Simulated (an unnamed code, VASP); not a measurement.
Two plane-wave programs on NbC

```
Nb C
1.0
     0.00000    2.23455    2.23455
     2.23455    0.00000    2.23455
     2.23455    2.23455    0.00000
Nb C
1 1
Cartesian
  0.0000 0.0000 0.0000
  2.2346 2.2346 2.2346
```

Alike in both runs: task single point; functional BLYP; dispersion D4; k mesh 10 × 10 × 10; occupations fermi-dirac, width 0.1 eV; no spin polarisation.

```csv
,VASP,unnamed code
version,VASP 6.6.1,unnamed code
potentials or method,"VASP PAW PBE potentials, release 64 (Nb_sv, C)",unnamed-code NC
plane-wave cutoff (eV),600,1116
valence electrons in the cell,17,17
```

```tsv
	VASP	unnamed code	unnamed code less VASP
gap on the k mesh at the Fermi level (eV)	none	none	-
pressure (GPa)	3.7	4.8	+1.06
```

VASP's potentials were made for PBE, not for BLYP. A gap of «none» marks a metal or a gap that the smearing closes.

Noted on the unnamed code's run: the potentials were made for another functional, which shifts forces and pressure.

How long it took:

- unnamed code: 2.4 s of wall time on 2 threads of an Arm Neoverse V2, started by `dft run input.yaml --threads 2 --pin off --max-ram 5120MiB --backend cpu --events-out ev --progress --plain --runs-dir out`.

Each time is that of a single run on a host shared with other jobs, which can slow it. A run may also have computed things that aren't shown. The unnamed code was a development build. These times show the scale of the cost.
